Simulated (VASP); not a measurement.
# Fe2O (antifluorite type) (Fm-3m) in VASP: a series of runs

Fe2O (antifluorite type) is run at these levels: PBE; tasks: single point.

All numbers are computed with VASP 6.6.1; they aren't measurements. Logs are shortened: lines on timing, memory, paths and dates and some standing lists are left out, and cuts for length are marked.

### 1 The cell of the first run

Symmetry: Fm-3m, No. 225, cubic system. Conventional cell: a = 4.833 Å, b = 4.833 Å, c = 4.833 Å, α = 90.00°, β = 90.00°, γ = 90.00°. Fe (site symmetry -43m) has 4 O at 2.09 Å and 6 Fe at 2.42 Å within 2.8 Å. O (site symmetry m-3m) has 8 Fe at 2.09 Å within 2.8 Å.

### 2 Single point, PBE

INCAR

```
SYSTEM = Fe2O
PREC = Accurate
ENCUT = 520
EDIFF = 1E-6
ISMEAR = -1
SIGMA = 0.06122561905347299
LREAL = .False.
LASPH = .True.
NELM = 80
ALGO = Normal
ISIF = 2
LWAVE = .False.
LCHARG = .False.
GGA = PE
NBANDS = 18
```

KPOINTS

```
regular mesh
0
Gamma
  19 19 19
  0 0 0
```

POSCAR

```
Fe2O
1.0
    0.0000000000      2.4163857598      2.4163857598
    2.4163857598      0.0000000000      2.4163857598
    2.4163857598      2.4163857598      0.0000000000
Fe O
2 1
Direct
    0.2500000000      0.2500000000      0.2500000000
    0.7500000000      0.7500000000      0.7500000000
    0.0000000000      0.0000000000      0.0000000000
```

Potentials or basis: VASP PAW PBE potentials, release 64 (Fe, O).

Run with:

```
> cat potpaw_PBE.64/Fe/POTCAR potpaw_PBE.64/O/POTCAR > POTCAR
> mpirun -np 1 vasp_std > vasp.out
```

OUTCAR:

```text
SYSTEM = Fe2O
   PREC = Accurate
   ENCUT = 520
   EDIFF = 1E-6
   ISMEAR = -1
   LREAL = .False.
   LASPH = .True.
   NELM = 80
   ISIF = 2
   GGA = PE

 ion  position               nearest neighbor table
   1  0.250  0.250  0.250-   3 2.09   3 2.09   3 2.09   3 2.09   2 2.42   2 2.42   2 2.42   2 2.42
                             2 2.42   2 2.42
   2  0.750  0.750  0.750-   3 2.09   3 2.09   3 2.09   3 2.09   1 2.42   1 2.42   1 2.42   1 2.42
                             1 2.42   1 2.42
   3  0.000  0.000  0.000-   2 2.09   2 2.09   2 2.09   1 2.09   2 2.09   1 2.09   1 2.09   1 2.09

  LATTYP: Found a face centered cubic cell.
 ALAT       =     4.8327715196

  Lattice vectors:

 A1 = (   0.0000000000,   2.4163857598,   2.4163857598)
 A2 = (   2.4163857598,   0.0000000000,   2.4163857598)
 A3 = (   2.4163857598,   2.4163857598,   0.0000000000)

Analysis of symmetry for initial positions (statically):
=====================================================================
 Subroutine PRICEL returns:
 Original cell was already a primitive cell.

 Routine SETGRP: Setting up the symmetry group for a
 face centered cubic supercell.

 Subroutine GETGRP returns: Found 48 space group operations
 (whereof 48 operations were pure point group operations)
 out of a pool of 48 trial point group operations.

The static configuration has the point symmetry O_h .

Analysis of symmetry for dynamics (positions and initial velocities):
=====================================================================
 Subroutine PRICEL returns:
 Original cell was already a primitive cell.

 Routine SETGRP: Setting up the symmetry group for a
 face centered cubic supercell.

 Subroutine GETGRP returns: Found 48 space group operations
 (whereof 48 operations were pure point group operations)
 out of a pool of 48 trial point group operations.

The dynamic configuration has the point symmetry O_h .

 Subroutine INISYM returns: Found 48 space group operations
 (whereof 48 operations are pure point group operations),
 and found     1 'primitive' translations

----------------------------------------------------------------------------------------

                                     Primitive cell

  volume of cell :      28.2182

  direct lattice vectors                    reciprocal lattice vectors
     0.000000000  2.416385760  2.416385760    -0.206920604  0.206920604  0.206920604
     2.416385760  0.000000000  2.416385760     0.206920604 -0.206920604  0.206920604
     2.416385760  2.416385760  0.000000000     0.206920604  0.206920604 -0.206920604

  length of vectors
     3.417285513  3.417285513  3.417285513     0.358396999  0.358396999  0.358396999

  position of ions in fractional coordinates (direct lattice)
     0.250000000  0.250000000  0.250000000
     0.750000000  0.750000000  0.750000000
     0.000000000  0.000000000  0.000000000

  ion indices of the primitive-cell ions
   primitive index   ion index
                 1           1
                 2           2
                 3           3

----------------------------------------------------------------------------------------

 KPOINTS: regular mesh

Automatic generation of k-mesh.
 Grid dimensions read from file:
 generate k-points for:   19   19   19

 Generating k-lattice:

  Cartesian coordinates                     Fractional coordinates (reciprocal lattice)
    -0.010890558  0.010890558  0.010890558     0.052631579  0.000000000  0.000000000
     0.010890558 -0.010890558  0.010890558     0.000000000  0.052631579  0.000000000
     0.010890558  0.010890558 -0.010890558     0.000000000  0.000000000  0.052631579

  Length of vectors
     0.018863000  0.018863000  0.018863000

  Shift w.r.t. Gamma in fractional coordinates (k-lattice)
     0.000000000  0.000000000  0.000000000

 Subroutine IBZKPT returns following result:
 ===========================================

 Found    220 irreducible k-points:

 Following reciprocal coordinates:
            Coordinates               Weight
  0.000000  0.000000  0.000000      1.000000
  0.052632  0.000000  0.000000      8.000000
  0.105263  0.000000  0.000000      8.000000
  0.157895  0.000000  0.000000      8.000000
  0.210526  0.000000  0.000000      8.000000
  0.263158  0.000000  0.000000      8.000000
[... 16 lines left out ...]
 -0.315789  0.052632  0.000000     24.000000
 -0.263158  0.052632  0.000000     24.000000
 [... further k-points ...]
   k-points           NKPTS =    220   k-points in BZ     NKDIM =    220   number of bands    NBANDS=     18
   number of dos      NEDOS =    301   number of ions     NIONS =      3
   total plane-waves  NPLWV =  21952
   dimension x,y,z NGX =    28 NGY =   28 NGZ =   28
   dimension x,y,z NGXF=    56 NGYF=   56 NGZF=   56
   ions per type =               2   1
   NGX,Y,Z   is equivalent  to a cutoff of  13.62, 13.62, 13.62 a.u.
   NGXF,Y,Z  is equivalent  to a cutoff of  27.24, 27.24, 27.24 a.u.
 SYSTEM =  Fe2O
   PREC   = accura    normal or accurate (medium, high low for compatibility)
   ISTART =      0    job   : 0-new  1-cont  2-samecut
   ICHARG =      2    charge: 1-file 2-atom 10-const
   ISPIN  =      1    spin polarized calculation?
   LNONCOLLINEAR =      F non collinear calculations
   LSORBIT =      F    spin-orbit coupling
   LASPH  =      T    aspherical Exc in radial PAW
   ENCUT  =  520.0 eV  38.22 Ry    6.18 a.u.   6.35  6.35  6.35*2*pi/ulx,y,z
   NELM   =     80;   NELMIN=  2; NELMDL= -5     # of ELM steps
   EDIFF  = 0.1E-05   stopping-criterion for ELM
   LREAL  =      F    real-space projection
   EDIFFG = 0.1E-04   stopping-criterion for IOM
   NSW    =      0    number of steps for IOM
   IBRION =     -1    ionic relax: 0-MD 1-quasi-New 2-CG
   NFREE  =      0    steps in history (QN), initial steepest desc. (CG)
   ISIF   =      2    stress and relaxation
   ISYM   =      2    0-nonsym 1-usesym 2-fastsym
   POTIM  = 0.5000    time-step for ionic-motion
   TEBEG  =    0.0;   TEEND  =   0.0 temperature during run
   PSTRESS=    0.0 pullay stress
   NELECT =      22.0000    total number of electrons
   NUPDOWN=      -1.0000    fix difference up-down
   EMIN   =  10.00;   EMAX   =-10.00  energy-range for DOS
   EFERMI =   0.00;   METHOD = LEGACY
   ISMEAR =    -1;   SIGMA  =   0.06  broadening in eV -4-tet -1-fermi 0-gaus
   EFERMI_NEDOS =   21; number of points for ismear=-14 and -15
   IALGO  =     38    algorithm
   IMIX   =      4    mixing-type and parameters
     AMIX     =   0.40;   BMIX     =  1.00
     AMIX_MAG =   1.60;   BMIX_MAG =  1.00
  volume/ion in A,a.u.               =       9.41        63.48
  Fermi-wavevector in a.u.,A,eV,Ry     =   1.506744  2.847333 30.888999  2.270277
  Thomas-Fermi vector in A             =   2.617421
   LORBIT       =      0    0 simple, 1 ext, 2 COOP (PROOUT), +10 PAW based schemes
   GGA     = PE    functional components
   LHFCALC =     F    Hartree Fock is set to
   AEXX    =    0.0000 exact exchange contribution
   IVDW    =     0    specifies the selected vdW correction
   LEPSILON=     F    determine dielectric tensor
   LRPA    =     F    only Hartree local field effects (RPA)
 non-spin polarized calculation
  energy-cutoff  :      520.00
  volume of cell :       28.22
 maximum number of plane-waves:       772
 NGX is ok and might be reduce to    28
   NGX = 13   NGY = 13   NGZ = 13

 number of electron      22.0000009 magnetization

 Free energy of the ion-electron system (eV)
  ---------------------------------------------------
  ext. energy  EPLUGINS =         0.00000000
  ---------------------------------------------------
  free energy    TOTEN  =       -19.77701988 eV

  energy without entropy =      -19.70423224  energy(sigma->0) =      -19.74062606

 E-fermi :   7.2075     XC(G=0): -13.1621

 val. band max:        7.2062848909   @ k =  -0.2632   0.4737   0.2105
 cond. band min:       7.2134503711   @ k =   0.2632   0.2105   0.0526
 fundamental gap:      0.0071654802
 Fermi energy:         7.2075190153

 k-point     1 :       0.0000    0.0000    0.0000
  band No.  band energies     occupation
      1     -14.6248      2.00000
      2      -0.7974      2.00000
      3      -0.7974      2.00000
      4      -0.7974      2.00000
      5       3.6744      2.00000
      6       3.6744      2.00000
[... 10 lines left out ...]
     17      16.6998      0.00000
     18      16.6998      0.00000

 k-point     2 :       0.0526    0.0000    0.0000
  band No.  band energies     occupation
      1     -14.6135      2.00000
      2      -0.8463      2.00000
      3      -0.7854      2.00000
      4      -0.7854      2.00000
      5       3.6962      2.00000
      6       3.6962      2.00000
[... 10 lines left out ...]
     17      16.7737      0.00000
     18      16.7737      0.00000

 k-point     3 :       0.1053    0.0000    0.0000
  band No.  band energies     occupation
      1     -14.5809      2.00000
      2      -0.9733      2.00000
      3      -0.7506      2.00000
      4      -0.7506      2.00000
      5       3.7619      2.00000
      6       3.7619      2.00000
[... 10 lines left out ...]
     17      16.9790      0.00000
     18      16.9790      0.00000

 k-point     4 :       0.1579    0.0000    0.0000
  band No.  band energies     occupation
      1     -14.5307      2.00000
      2      -1.1359      2.00000
      3      -0.6963      2.00000
      4      -0.6963      2.00000
      5       3.8717      2.00000
      6       3.8717      2.00000
[... 375 lines left out ...]
      4      -0.3952      2.00000
      5       4.6864      2.00000
      6       4.9058      2.00000
[... 10 lines left out ...]
     17      17.5963      0.00000
     18      18.3864      0.00000

 k-point    23 :      -0.3158    0.0526    0.0000
  band No.  band energies     occupation
      1     -14.3064      2.00000
      2      -1.5363      2.00000
      3      -0.4602      2.00000
      4      -0.4459      2.00000
      5       4.4501      2.00000
      6       4.6287      2.00000
[... 10 lines left out ...]
     17      17.4338      0.00000
     18      18.4851      0.00000

 k-point    24 :      -0.2632    0.0526    0.0000
  band No.  band energies     occupation
      1     -14.3700      2.00000
      2      -1.4640      2.00000
      3      -0.5347      2.00000
      4      -0.5096      2.00000
      5       4.2283      2.00000
      6       4.3737      2.00000
[... 10 lines left out ...]
     17      17.2340      0.00000
     18      18.4637      0.00000

 [... further k-points ...]
[... 5 lines left out ...]
  --------------------------------------------------------------------------------------
  -------------------------------------------------------------------------------------
  Total        1.6994940      1.6994940      1.6994940     -0.0000000     -0.0000000      0.0000000
  in kB       96.4942459     96.4942459     96.4942459     -0.0000000     -0.0000000      0.0000000
  external PRESSURE =      96.4942459 kB  Pullay stress =       0.0000000 kB

 VOLUME and BASIS-vectors are now :
 -----------------------------------------------------------------------------
  energy-cutoff  :      520.00
  volume of cell :       28.22
      direct lattice vectors                 reciprocal lattice vectors
     0.000000000  2.416385760  2.416385760    -0.206920604  0.206920604  0.206920604
     2.416385760  0.000000000  2.416385760     0.206920604 -0.206920604  0.206920604
     2.416385760  2.416385760  0.000000000     0.206920604  0.206920604 -0.206920604

 POSITION                                       TOTAL-FORCE (eV/Angst)
 -----------------------------------------------------------------------------------
      1.20819      1.20819      1.20819        -0.000000     -0.000000     -0.000000
      3.62458      3.62458      3.62458         0.000000      0.000000      0.000000
      0.00000      0.00000      0.00000         0.000000     -0.000000      0.000000
 -----------------------------------------------------------------------------------
    total drift:                                0.000000      0.000000      0.000000

  FREE ENERGIE OF THE ION-ELECTRON SYSTEM (eV)
  ---------------------------------------------------
  free  energy   TOTEN  =       -19.7770198830 eV

  energy  without entropy=      -19.7042322423  energy(sigma->0) =      -19.74062606
```

Wall time 1.8 min (1 thread of Intel Xeon 6975P-C, shared host); peak memory 0.24 GiB.

Results:

| Quantity | Value |
| --- | --- |
| Free energy | -19.7770 eV |
| Pressure | 9.6 GPa |
| Band gap on the k mesh | zero (band 11 reaches 7.97 eV, above the bottom of band 12 at 6.86 eV) |

Levels at points of the mesh, in eV from the Fermi level:
```
           k point  band 7  band 8  band 9  band 10  band 11  band 12  band 13  band 14  band 15  band 16
(0.00, 0.00, 0.00)   -3.28    0.43    0.43     0.43     0.43     0.43     0.43     1.43     1.43     9.49
```

Caveat: the run has no spin polarisation.

### 3 Single point, PBE

This run uses another cell than the first one, of 9.60 Å³/atom, 1.021 times its volume.

INCAR

```
  PREC = Accurate
  ENCUT = 520
  EDIFF = 1E-6
  ISMEAR = -1
  SIGMA = 0.06122561905347299
  LREAL = F
  LASPH = T
  NELM = 60
  ALGO = Normal
  ISIF = 2
  LWAVE = F
  LCHARG = F
  GGA = PE
  NBANDS = 18
```

KPOINTS

```
regular mesh
0
Gamma
  19 19 19
```

POSCAR

```
Fe2O
1.0
    0.0000000000      2.4330510158      2.4330510158
    2.4330510158      0.0000000000      2.4330510158
    2.4330510158      2.4330510158      0.0000000000
Fe O
2 1
Direct
    0.2500000000      0.2500000000      0.2500000000
    0.7500000000      0.7500000000      0.7500000000
    0.0000000000      0.0000000000      0.0000000000
```

Potentials or basis: VASP PAW PBE potentials, release 64 (Fe, O).

Run with:

```
> cat potpaw_PBE.64/Fe/POTCAR potpaw_PBE.64/O/POTCAR > POTCAR
> mpirun -np 1 vasp_std > vasp.out
```

Wall time 1.7 min (1 thread of Intel Xeon 6975P-C, shared host); peak memory 0.24 GiB.

It converged, with:

| Item | Value |
| --- | --- |
| Free energy | -19.8039 eV |
| Pressure | 4.8 GPa |
| Band gap on the k mesh | zero (band 11 reaches 7.69 eV, above the bottom of band 12 at 6.62 eV) |

Levels at points of the mesh, in eV from the Fermi level:
| k point | band 7 | band 8 | band 9 | band 10 | band 11 | band 12 | band 13 | band 14 | band 15 | band 16 |
| --- | --- | --- | --- | --- | --- | --- | --- | --- | --- | --- |
| (0.00, 0.00, 0.00) | -3.28 | 0.42 | 0.42 | 0.42 | 0.42 | 0.42 | 0.42 | 1.39 | 1.39 | 9.36 |

Caveat: the run has no spin polarisation. Spin polarisation is off, so any magnetic state and its effect on volume and gap are missing.

### 4 Single point, PBE

This run uses another cell than the first one, of 9.80 Å³/atom, 1.042 times its volume.

INCAR

```
PREC = Accurate ; ENCUT = 520
EDIFF = 1E-6 ; ISMEAR = -1
SIGMA = 0.06122561905347299 ; LREAL = False
LASPH = True ; NELM = 100
ALGO = Normal ; ISIF = 2
LWAVE = False ; LCHARG = False
GGA = PE ; NBANDS = 18
```

KPOINTS

```
Automatic mesh
0
Gamma
  19 19 19
```

POSCAR

```
Fe2O
1.0
    0.0000000000      2.4494910484      2.4494910484
    2.4494910484      0.0000000000      2.4494910484
    2.4494910484      2.4494910484      0.0000000000
Fe O
2 1
Direct
    0.2500000000      0.2500000000      0.2500000000
    0.7500000000      0.7500000000      0.7500000000
    0.0000000000      0.0000000000      0.0000000000
```

Run with:

```
> cat potpaw_PBE.64/Fe/POTCAR potpaw_PBE.64/O/POTCAR > POTCAR
> mpirun -np 1 vasp_std > vasp.out
```

It took 2.1 min on 1 thread of Intel Xeon 6975P-C, shared host; peak memory 0.24 GiB.

The run converged. Its results:

* Free energy: -19.8139 eV
* Pressure: 0.4 GPa
* Band gap on the k mesh: zero (band 11 reaches 7.43 eV, above the bottom of band 12 at 6.39 eV)

Levels at points of the mesh, in eV from the Fermi level:
```tsv
k point	band 9	band 10	band 11	band 12	band 13	band 14
(0.00, 0.00, 0.00)	0.41	0.41	0.41	0.41	0.41	1.35
```

Caveat: the run has no spin polarisation. Spin polarisation is off, so any magnetic state and its effect on volume and gap are missing.

### 5 Single point, PBE

This run uses another cell than the first one, of 9.99 Å³/atom, 1.062 times its volume.

INCAR

```
SYSTEM = Fe2O
PREC = Accurate
ENCUT = 520
EDIFF = 1E-7
ISMEAR = -1
SIGMA = 0.06122561905347299
LREAL = .FALSE.
LASPH = .TRUE.
NELM = 80
ALGO = Normal
ISIF = 2
LWAVE = .FALSE.
LCHARG = .FALSE.
GGA = PE
NBANDS = 18
```

KPOINTS

```
regular mesh
0
G
  19 19 19
  0 0 0
```

POSCAR

```
Fe2O
1.0
    0.0000000000      2.4657133161      2.4657133161
    2.4657133161      0.0000000000      2.4657133161
    2.4657133161      2.4657133161      0.0000000000
Fe O
2 1
Direct
    0.2500000000      0.2500000000      0.2500000000
    0.7500000000      0.7500000000      0.7500000000
    0.0000000000      0.0000000000      0.0000000000
```

Run with:

```
> cat potpaw_PBE.64/Fe/POTCAR potpaw_PBE.64/O/POTCAR > POTCAR
> mpirun -np 1 vasp_std > vasp.out
```

It took 2 min on 1 thread of Intel Xeon 6975P-C, shared host; peak memory 0.25 GiB.

The run converged. Its results:

* Free energy: -19.8087 eV
* Pressure: -3.5 GPa
* Band gap on the k mesh: zero (band 11 reaches 7.18 eV, above the bottom of band 12 at 6.16 eV)

Levels at points of the mesh, in eV from the Fermi level:
```
           k point  band 9  band 10  band 11  band 12  band 13  band 14
(0.00, 0.00, 0.00)    0.40     0.40     0.40     0.40     0.40     1.32
```

Caveat: the run has no spin polarisation. With open d or f shells a metallic result of PBE can be an artefact of self-interaction; +U or a hybrid may open a gap.

### 6 Summary

| cell | gap on the mesh (eV) | pressure (GPa) |
| --- | --- | --- |
| a = 3.417 Å, angles 60.0°, 3 atoms | none | 9.6 |
| a = 3.441 Å, angles 60.0°, 3 atoms | none | 4.8 |
| a = 3.464 Å, angles 60.0°, 3 atoms | none | 0.4 |
| a = 3.487 Å, angles 60.0°, 3 atoms | none | -3.5 |

Alike in all rows: task single point; level PBE; potentials or basis VASP PAW PBE potentials, release 64 (Fe, O); no spin polarisation; k mesh 19 × 19 × 19; cutoff (eV) 520; smearing fermi-dirac 0.0612256 eV.

Caveats: the run has no spin polarisation.

Absolute energies hang on the potentials; compare differences alone.
